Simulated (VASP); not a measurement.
# Si (Cccm) in VASP: notebook, part 2 of 2

VASP 6.6.1. The steps go on from the part before.

**3. Relaxation of cell and atoms, PBE**

This run uses another cell than the first one, of 17.00 Å³/atom.

Input file INCAR:

```
  PREC = Accurate
  ENCUT = 500
  EDIFF = 1E-7
  ISMEAR = 0
  SIGMA = 0.1
  LREAL = F
  LASPH = T
  NELM = 120
  ALGO = Normal
  ISIF = 3
  LWAVE = F
  LCHARG = F
  GGA = PE
  IBRION = 2
  NSW = 90
  EDIFFG = -0.04
  GGA_COMPAT = F
  NELMIN = 4
```

Input file KPOINTS:

```
Automatic mesh
0
Gamma
  4 4 4
```

Input file POSCAR:

```
Si
1.0
    2.1927441600     -3.7709216300      0.0000000000
    2.1927441600      3.7709216300      0.0000000000
    0.0000000000      0.0000000000      6.1694497300
Si
6
Direct
    0.5000000000      0.5000000000      0.2500000000
    0.5000000000      0.5000000000      0.7500000000
    0.3032527700      0.0916540700      0.0000000000
    0.6967472300      0.9083459300      0.0000000000
    0.0916540700      0.3032527700      0.5000000000
    0.9083459300      0.6967472300      0.5000000000
```

Potentials or basis: VASP PAW PBE potentials, release 64 (Si).

On the command line:

```bash
$ cat potpaw_PBE.64/Si/POTCAR > POTCAR
$ mpirun -np 1 vasp_std > vasp.out
```

OUTCAR:

```text
PREC = Accurate
   ENCUT = 500
   EDIFF = 1E-7
   ISMEAR = 0
   LREAL = F
   LASPH = T
   NELM = 120
   ISIF = 3
   GGA = PE
   IBRION = 2
   NSW = 90
   EDIFFG = -0.04
   NELMIN = 4

 ion  position               nearest neighbor table
   1  0.500  0.500  0.250-   3 2.19   4 2.19   5 2.19   6 2.19   2 3.08   2 3.08
   2  0.500  0.500  0.750-   3 2.19   4 2.19   5 2.19   6 2.19   1 3.08   1 3.08
   3  0.303  0.092  0.000-   1 2.19   2 2.19   4 2.22   4 2.36   4 3.10
   4  0.697  0.908  0.000-   1 2.19   2 2.19   3 2.22   3 2.36   3 3.10
   5  0.092  0.303  0.500-   1 2.19   2 2.19   6 2.22   6 2.36   6 3.10
   6  0.908  0.697  0.500-   1 2.19   2 2.19   5 2.22   5 2.36   5 3.10

  LATTYP: Found a base centered orthorhombic cell.
 ALAT       =     4.3854883200
 B/A-ratio  =     1.7197271341
 C/A-ratio  =     1.4067874042

  Lattice vectors:

 A1 = (   2.1927441600,  -3.7709216300,   0.0000000000)
[... 191 lines left out ...]
 Fermi energy:         7.4429652348
[... 916 lines left out ...]
  FREE ENERGIE OF THE ION-ELECTRON SYSTEM (eV)
  ---------------------------------------------------
  free  energy   TOTEN  =       -29.7050152519 eV

  energy  without entropy=      -29.6952761280  energy(sigma->0) =      -29.70014569

[... ionic steps 4 to 8 ...]

--------------------------------------- Ionic step        9  -------------------------------------------

 number of electron      23.9999998 magnetization

------------------------ aborting loop because EDIFF is reached ----------------------------------------
[... 75 lines left out ...]
--------------------------------------- Ionic step       11  -------------------------------------------

 number of electron      23.9999998 magnetization

 Free energy of the ion-electron system (eV)
  ---------------------------------------------------
  ext. energy  EPLUGINS =         0.00000000
  ---------------------------------------------------
  free energy    TOTEN  =       -30.07634934 eV

  energy without entropy =      -30.05849264  energy(sigma->0) =      -30.06742099

 E-fermi :   5.2335     XC(G=0):  -9.1396

 val. band max:        5.2190967665   @ k =   0.5000   0.2500   0.0000
 cond. band min:       5.2340737823   @ k =   0.0000   0.0000   0.0000
 fundamental gap:      0.0149770159
 Fermi energy:         5.2335096013
[... 430 lines left out ...]
  FREE ENERGIE OF THE ION-ELECTRON SYSTEM (eV)
  ---------------------------------------------------
  free  energy   TOTEN  =       -30.0763493420 eV

  energy  without entropy=      -30.0584926391  energy(sigma->0) =      -30.06742099

 reached required accuracy - stopping structural energy minimisation
```

OSZICAR:

```text
N       E                     dE             d eps       ncg     rms          rms(c)
DAV:   1     0.577631805208E+02    0.57763E+02   -0.95570E+03   672   0.121E+03
DAV:   2    -0.261771712547E+02   -0.83940E+02   -0.82847E+02   896   0.170E+02
DAV:   3    -0.291846137067E+02   -0.30074E+01   -0.29617E+01   920   0.334E+01
[... 118 lines left out ...]
DAV:   4    -0.300763495528E+02    0.35666E-05   -0.95050E-05   800   0.542E-02    0.140E-02
DAV:   5    -0.300763491773E+02    0.37552E-06   -0.92493E-06   840   0.172E-02    0.436E-03
DAV:   6    -0.300763489753E+02    0.20195E-06   -0.18938E-06   784   0.790E-03    0.252E-03
DAV:   7    -0.300763493327E+02   -0.35737E-06   -0.28329E-07   640   0.304E-03    0.599E-04
DAV:   8    -0.300763493420E+02   -0.93191E-08   -0.39875E-08   392   0.123E-03
  11 F= -.30076349E+02 E0= -.30067421E+02  d E =-.356804E-02
```

CONTCAR:

```text
Si
   1.00000000000000
     2.1956683134083241   -4.1292703545163114    0.0000000000000000
     2.1956683134083241    4.1292703545163114    0.0000000000000000
     0.0000000000000000    0.0000000000000000    7.1070336092584414
  Si
     6
Direct
     0.5000000000000000    0.5000000000000000    0.2500000000000000
     0.5000000000000000    0.5000000000000000    0.7500000000000000
     0.3170440604702952    0.1055415911801752    0.0000000000000000
     0.6829559395297046    0.8944584088198247    0.0000000000000000
     0.1055415911801752    0.3170440604702952    0.5000000000000000
     0.8944584088198247    0.6829559395297046    0.5000000000000000

  0.00000000E+00  0.00000000E+00  0.00000000E+00
  0.00000000E+00  0.00000000E+00  0.00000000E+00
  0.00000000E+00  0.00000000E+00  0.00000000E+00
  0.00000000E+00  0.00000000E+00  0.00000000E+00
  0.00000000E+00  0.00000000E+00  0.00000000E+00
  0.00000000E+00  0.00000000E+00  0.00000000E+00
```

It took 4.2 min on 1 thread of Intel Xeon 8481C, shared host; peak memory 0.21 GiB.

Results:

* Free energy: -30.0763 eV
* Relaxed volume: 21.48 Å³/atom
* Relaxed cell: a = 4.677 Å, b = 4.677 Å, c = 7.107 Å, α = 90.00°, β = 90.00°, γ = 124.00°
* Space group after relaxing (to 0.1 Å): Cccm (No. 66)
* Energy gained by relaxing: 370.2 meV/atom
* Ionic steps: 11
* Pressure after relaxing: 0.0 GPa
* Largest force after relaxing: 0.028 eV/Å
* Band gap on the k mesh: zero (bands 12 and 13 overlap by 0.34 eV)

Forces in eV/Å, atoms in the order of the input:
```
Si   0.000  0.000  0.000
Si   0.000  0.000  0.000
Si   0.004 -0.028  0.000
Si  -0.004  0.028  0.000
Si   0.004  0.028  0.000
Si  -0.004 -0.028  0.000
```

Stress tensor (GPa, compression positive):
```
 0.00  0.00  0.00
 0.00  0.20  0.00
 0.00  0.00 -0.11
```

The path:
| step | energy change (eV) | largest force (eV/Å) | pressure (GPa) | volume (Å³) |
| --- | --- | --- | --- | --- |
| 1 | 0.0000 | 1.6358 | 27.65 | 102.03 |
| 2 | -0.7428 | 1.8954 | -9.45 | 151.65 |
| 3 | -1.8497 | 0.9588 | 0.26 | 125.80 |
| 4 | -1.8503 | 0.9277 | 0.60 | 125.29 |
| 5 | -2.0709 | 0.6437 | -0.28 | 128.10 |
| 6 | -2.1790 | 0.2938 | -1.41 | 132.17 |
| 7 | -2.1796 | 0.2971 | -1.33 | 131.85 |
| 8 | -2.2174 | 0.1546 | 0.41 | 128.50 |
| 9 | -2.2174 | 0.1536 | 0.48 | 128.38 |
| 10 | -2.2193 | 0.0660 | -0.26 | 129.21 |
| 11 | -2.2210 | 0.0280 | 0.03 | 128.87 |

Final structure:
```
CELL_PARAMETERS angstrom
2.19567 -4.12927 0.00000
2.19567 4.12927 0.00000
0.00000 0.00000 7.10703
ATOMIC_POSITIONS crystal
Si 0.50000 0.50000 0.25000
Si 0.50000 0.50000 0.75000
Si 0.31704 0.10554 0.00000
Si 0.68296 0.89446 0.00000
Si 0.10554 0.31704 0.50000
Si 0.89446 0.68296 0.50000
```

Levels at points of the mesh, in eV from the Fermi level:
```
           k point  band 9  band 10  band 11  band 12  band 13  band 14  band 15  band 16
(0.00, 0.00, 0.00)   -2.28    -1.98    -1.40    -0.76     0.00     0.79     0.80     1.52
(0.50, 0.00, 0.00)   -2.08    -1.59    -1.56    -1.37     1.28     2.22     2.31     2.85
(0.50, 0.50, 0.00)   -2.54    -2.13    -1.55    -0.37     1.29     1.66     1.85     4.53
(0.00, 0.00, 0.50)   -2.54    -2.54    -1.59    -1.59     0.51     0.51     2.54     2.54
(0.50, 0.00, 0.50)   -3.35    -1.92    -1.68    -1.47     0.45     2.76     2.78     3.43
(0.50, 0.50, 0.50)   -3.17    -3.17    -0.84    -0.84     2.35     2.35     3.53     3.53
```

Caveat: the k points lie up to 0.41 Å⁻¹ apart in the final cell; the volume moved by over 15 % at a fixed basis, so the end points are rough; semilocal functionals underestimate gaps, and a narrow one can read as zero.

The gap in the log of VASP goes by the Fermi energy; the results here count the filled bands.